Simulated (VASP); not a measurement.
# CoPdO2 (R-3m) in VASP: single point with PBE

Aim: the single point of CoPdO2 with PBE.

Program: VASP 6.6.1. These are calculated values, not measurements. Logs are shortened: lines on timing, memory, paths and dates and some standing lists are left out, and cuts for length are marked.

**1. The cell of the first run**

The structure is trigonal, space group R-3m (No. 166). The conventional cell has a = 2.831 Å, b = 2.831 Å, c = 17.746 Å, α = 90.00°, β = 90.00°, γ = 120.00°. Within 2.5 Å of Co (site symmetry -3m) lie 6 O at 1.90 Å. Pd (site symmetry -3m) has 2 O at 2.00 Å within 2.6 Å. O (site symmetry 3m) has 3 Co at 1.90 Å and 1 Pd at 2.00 Å within 2.5 Å.

**2. Single point, PBE**

Input file INCAR:

```
SYSTEM = CoPdO2
  PREC = Accurate
  ENCUT = 520
  EDIFF = 1E-7
  ISMEAR = 1
  SIGMA = 0.2
  LREAL = .False.
  LASPH = .True.
  NELM = 100
  ALGO = Normal
  ISIF = 2
  LWAVE = .False.
  LCHARG = .False.
  GGA = PE
  NBANDS = 24
```

Input file KPOINTS:

```
Automatic mesh
0
Gamma
  8 8 8
  0 0 0
```

Input file POSCAR:

```
CoPdO2
1.0
    1.4153000000      0.8171238360      5.9153333333
   -1.4153000000      0.8171238360      5.9153333333
    0.0000000000     -1.6342476720      5.9153333333
Co Pd O
1 1 2
Direct
    0.5000000000      0.5000000000      0.5000000000
    0.0000000000      0.0000000000      0.0000000000
    0.8874637042      0.8874637042      0.8874637042
    0.1125362958      0.1125362958      0.1125362958
```

Potentials or basis: VASP PAW PBE potentials, release 64 (Co, Pd, O).

Run with:

```bash
cat potpaw_PBE.64/Co/POTCAR potpaw_PBE.64/Pd/POTCAR potpaw_PBE.64/O/POTCAR > POTCAR
mpirun -np 1 vasp_std > vasp.out
```

OUTCAR:

```text
SYSTEM = CoPdO2
   PREC = Accurate
   ENCUT = 520
   EDIFF = 1E-7
   ISMEAR = 1
   LREAL = .False.
   LASPH = .True.
   NELM = 100
   ISIF = 2
   GGA = PE

 ion  position               nearest neighbor table
   1  0.500  0.500  0.500-   4 1.90   4 1.90   3 1.90   3 1.90   4 1.90   3 1.90
   2  0.000  0.000  0.000-   3 2.00   4 2.00
   3  0.887  0.887  0.887-   1 1.90   1 1.90   1 1.90   2 2.00
   4  0.113  0.113  0.113-   1 1.90   1 1.90   1 1.90   2 2.00

  LATTYP: Found a trigonal (rhomboedric) cell.
 ALAT       =     6.1369319613
 COS(alpha) =     0.8936287183

  Lattice vectors:

 A1 = (   1.4153000000,   0.8171238360,   5.9153333333)
 A2 = (  -1.4153000000,   0.8171238360,   5.9153333333)
 A3 = (   0.0000000000,  -1.6342476720,   5.9153333333)

Analysis of symmetry for initial positions (statically):
=====================================================================
 Subroutine PRICEL returns:
 Original cell was already a primitive cell.

 Routine SETGRP: Setting up the symmetry group for a
 trigonal (rhombohedral) supercell.

 Subroutine GETGRP returns: Found 12 space group operations
 (whereof 12 operations were pure point group operations)
 out of a pool of 12 trial point group operations.

The static configuration has the point symmetry D_3d.

Analysis of symmetry for dynamics (positions and initial velocities):
=====================================================================
 Subroutine PRICEL returns:
 Original cell was already a primitive cell.

 Routine SETGRP: Setting up the symmetry group for a
 trigonal (rhombohedral) supercell.

 Subroutine GETGRP returns: Found 12 space group operations
 (whereof 12 operations were pure point group operations)
 out of a pool of 12 trial point group operations.

The dynamic configuration has the point symmetry D_3d.

 Subroutine INISYM returns: Found 12 space group operations
 (whereof 12 operations are pure point group operations),
 and found     1 'primitive' translations

----------------------------------------------------------------------------------------

                                     Primitive cell

  volume of cell :      41.0456

  direct lattice vectors                    reciprocal lattice vectors
     1.415300000  0.817123836  5.915333333     0.353281990  0.203967452  0.056350727
    -1.415300000  0.817123836  5.915333333    -0.353281990  0.203967452  0.056350727
     0.000000000 -1.634247672  5.915333333     0.000000000 -0.407934904  0.056350727

  length of vectors
     6.136931961  6.136931961  6.136931961     0.411808560  0.411808560  0.411808560

  position of ions in fractional coordinates (direct lattice)
     0.500000000  0.500000000  0.500000000
     0.000000000  0.000000000  0.000000000
     0.887463704  0.887463704  0.887463704
     0.112536296  0.112536296  0.112536296

  ion indices of the primitive-cell ions
   primitive index   ion index
                 1           1
                 2           2
                 3           3
                 4           4

----------------------------------------------------------------------------------------

 KPOINTS: Automatic mesh

Automatic generation of k-mesh.
 Grid dimensions read from file:
 generate k-points for:    8    8    8

 Generating k-lattice:

  Cartesian coordinates                     Fractional coordinates (reciprocal lattice)
     0.044160249  0.025495931  0.007043841     0.125000000  0.000000000  0.000000000
    -0.044160249  0.025495931  0.007043841     0.000000000  0.125000000  0.000000000
     0.000000000 -0.050991863  0.007043841     0.000000000  0.000000000  0.125000000

  Length of vectors
     0.051476070  0.051476070  0.051476070

  Shift w.r.t. Gamma in fractional coordinates (k-lattice)
     0.000000000  0.000000000  0.000000000

 Subroutine IBZKPT returns following result:
 ===========================================

 Found     65 irreducible k-points:

 Following reciprocal coordinates:
            Coordinates               Weight
  0.000000  0.000000  0.000000      1.000000
  0.125000 -0.000000  0.000000      6.000000
  0.250000 -0.000000  0.000000      6.000000
  0.375000  0.000000  0.000000      6.000000
  0.500000 -0.000000  0.000000      3.000000
  0.125000  0.125000  0.000000      6.000000
[... 16 lines left out ...]
  0.250000  0.125000  0.125000      6.000000
  0.375000  0.125000  0.125000      6.000000
 [... further k-points ...]
   k-points           NKPTS =     65   k-points in BZ     NKDIM =     65   number of bands    NBANDS=     24
   number of dos      NEDOS =    301   number of ions     NIONS =      4
   total plane-waves  NPLWV = 110592
   dimension x,y,z NGX =    48 NGY =   48 NGZ =   48
   dimension x,y,z NGXF=    96 NGYF=   96 NGZF=   96
   ions per type =               1   1   2
   NGX,Y,Z   is equivalent  to a cutoff of  13.00, 13.00, 13.00 a.u.
   NGXF,Y,Z  is equivalent  to a cutoff of  26.01, 26.01, 26.01 a.u.
 SYSTEM =  CoPdO2
   PREC   = accura    normal or accurate (medium, high low for compatibility)
   ISTART =      0    job   : 0-new  1-cont  2-samecut
   ICHARG =      2    charge: 1-file 2-atom 10-const
   ISPIN  =      1    spin polarized calculation?
   LNONCOLLINEAR =      F non collinear calculations
   LSORBIT =      F    spin-orbit coupling
   LASPH  =      T    aspherical Exc in radial PAW
   ENCUT  =  520.0 eV  38.22 Ry    6.18 a.u.  11.41 11.41 11.41*2*pi/ulx,y,z
   NELM   =    100;   NELMIN=  2; NELMDL= -5     # of ELM steps
   EDIFF  = 0.1E-06   stopping-criterion for ELM
   LREAL  =      F    real-space projection
   EDIFFG = 0.1E-05   stopping-criterion for IOM
   NSW    =      0    number of steps for IOM
   IBRION =     -1    ionic relax: 0-MD 1-quasi-New 2-CG
   NFREE  =      0    steps in history (QN), initial steepest desc. (CG)
   ISIF   =      2    stress and relaxation
   ISYM   =      2    0-nonsym 1-usesym 2-fastsym
   POTIM  = 0.5000    time-step for ionic-motion
   TEBEG  =    0.0;   TEEND  =   0.0 temperature during run
   PSTRESS=    0.0 pullay stress
   NELECT =      31.0000    total number of electrons
   NUPDOWN=      -1.0000    fix difference up-down
   EMIN   =  10.00;   EMAX   =-10.00  energy-range for DOS
   EFERMI =   0.00;   METHOD = LEGACY
   ISMEAR =     1;   SIGMA  =   0.20  broadening in eV -4-tet -1-fermi 0-gaus
   EFERMI_NEDOS =   21; number of points for ismear=-14 and -15
   IALGO  =     38    algorithm
   IMIX   =      4    mixing-type and parameters
     AMIX     =   0.40;   BMIX     =  1.00
     AMIX_MAG =   1.60;   BMIX_MAG =  1.00
  volume/ion in A,a.u.               =      10.26        69.25
  Fermi-wavevector in a.u.,A,eV,Ry     =   1.490870  2.817336 30.241579  2.222693
  Thomas-Fermi vector in A             =   2.603597
   LORBIT       =      0    0 simple, 1 ext, 2 COOP (PROOUT), +10 PAW based schemes
   GGA     = PE    functional components
   LHFCALC =     F    Hartree Fock is set to
   AEXX    =    0.0000 exact exchange contribution
   IVDW    =     0    specifies the selected vdW correction
   LEPSILON=     F    determine dielectric tensor
   LRPA    =     F    only Hartree local field effects (RPA)
 non-spin polarized calculation
 Methfessel and Paxton  Order N= 1 SIGMA  =   0.20
  energy-cutoff  :      520.00
  volume of cell :       41.05
 maximum number of plane-waves:      1122
 NGX is ok and might be reduce to    48
   NGX = 23   NGY = 23   NGZ = 23

 number of electron      31.0000004 magnetization

 Free energy of the ion-electron system (eV)
  ---------------------------------------------------
  ext. energy  EPLUGINS =         0.00000000
  ---------------------------------------------------
  free energy    TOTEN  =       -25.54926692 eV

  energy without entropy =      -25.54215212  energy(sigma->0) =      -25.54689532

 E-fermi :   7.7404     XC(G=0): -12.4891

 val. band max:        7.7149252142   @ k =  -0.3750  -0.3750   0.2500
 cond. band min:       8.0893358630   @ k =   0.5000   0.5000   0.0000
 fundamental gap:      0.3744106488
 Fermi energy:         7.7403672009

 k-point     1 :       0.0000    0.0000    0.0000
  band No.  band energies     occupation
      1     -13.1263      2.00000
      2     -11.2109      2.00000
      3      -0.6988      2.00000
      4       1.7776      2.00000
      5       1.7776      2.00000
      6       2.7985      2.00000
[... 16 lines left out ...]
     23      25.2686      0.00000
     24      25.8759      0.00000

 k-point     2 :       0.1250   -0.0000    0.0000
  band No.  band energies     occupation
      1     -12.9467      2.00000
      2     -11.2000      2.00000
      3      -0.4987      2.00000
      4       1.3856      2.00000
      5       1.8706      2.00000
      6       3.0622      2.00000
[... 16 lines left out ...]
     23      24.2605      0.00000
     24      24.5965      0.00000

 k-point     3 :       0.2500   -0.0000    0.0000
  band No.  band energies     occupation
      1     -12.4742      2.00000
      2     -11.1871      2.00000
      3      -0.0117      2.00000
      4       0.8343      2.00000
      5       2.0970      2.00000
      6       2.4178      2.00000
[... 16 lines left out ...]
     23      22.2842      0.00000
     24      22.6618      0.00000
[... 514 lines left out ...]
 k-point    23 :       0.2500    0.1250    0.1250
  band No.  band energies     occupation
      1     -12.9136      2.00000
      2     -11.2542      2.00000
      3      -0.3066      2.00000
      4       1.3789      2.00000
      5       1.9017      2.00000
      6       3.0669      2.00000
[... 16 lines left out ...]
     23      24.1274      0.00000
     24      24.9444      0.00000

 k-point    24 :       0.3750    0.1250    0.1250
  band No.  band energies     occupation
      1     -12.4278      2.00000
      2     -11.2535      2.00000
      3       0.1990      2.00000
      4       0.8742      2.00000
      5       2.1521      2.00000
      6       2.3218      2.00000
[... 16 lines left out ...]
     23      22.0451      0.00000
     24      22.9669      0.00000

 [... further k-points ...]

------------------------ aborting loop because EDIFF is reached ----------------------------------------

  FORCE on cell =-STRESS in cart. coord.  units (eV):
  Direction    XX          YY          ZZ          XY          YZ          ZX
  --------------------------------------------------------------------------------------
  -------------------------------------------------------------------------------------
  Total        1.5287069      1.5287069      1.5359886      0.0000000     -0.0000000      0.0000000
  in kB       59.6716349     59.6716349     59.9558715      0.0000000     -0.0000000      0.0000000
  external PRESSURE =      59.7663804 kB  Pullay stress =       0.0000000 kB

 VOLUME and BASIS-vectors are now :
 -----------------------------------------------------------------------------
  energy-cutoff  :      520.00
  volume of cell :       41.05
      direct lattice vectors                 reciprocal lattice vectors
     1.415300000  0.817123836  5.915333333     0.353281990  0.203967452  0.056350727
    -1.415300000  0.817123836  5.915333333    -0.353281990  0.203967452  0.056350727
     0.000000000 -1.634247672  5.915333333     0.000000000 -0.407934904  0.056350727

 POSITION                                       TOTAL-FORCE (eV/Angst)
 -----------------------------------------------------------------------------------
      0.00000      0.00000      8.87300         0.000000     -0.000000      0.000000
      0.00000      0.00000      0.00000        -0.000000      0.000000      0.000000
      0.00000      0.00000     15.74893        -0.000000      0.000000      0.051938
      0.00000      0.00000      1.99707        -0.000000     -0.000000     -0.051938
 -----------------------------------------------------------------------------------
    total drift:                               -0.000000     -0.000000     -0.000000

  FREE ENERGIE OF THE ION-ELECTRON SYSTEM (eV)
  ---------------------------------------------------
  free  energy   TOTEN  =       -25.5492669177 eV

  energy  without entropy=      -25.5421521190  energy(sigma->0) =      -25.54689532
```

Run time: 3.9 min. Hardware: 1 thread of AMD EPYC 9R45 (Zen 5), shared host; peak memory 0.32 GiB.

What came out:

```yaml
Free_energy: -25.5493 eV
Pressure: 6.0 GPa
Largest_force: 0.052 eV/Å
```

Forces in eV/Å, atoms in the order of the input:
```
Co   0.000  0.000  0.000
Pd   0.000  0.000  0.000
O    0.000  0.000  0.052
O    0.000  0.000 -0.052
```

Caveat: an odd number of electrons without spin polarisation forces a metal; a magnetic or distorted state may lie lower; the run has no spin polarisation; semilocal functionals often make such compounds metallic where correlation or magnetic order opens a gap, which also shifts bond lengths.
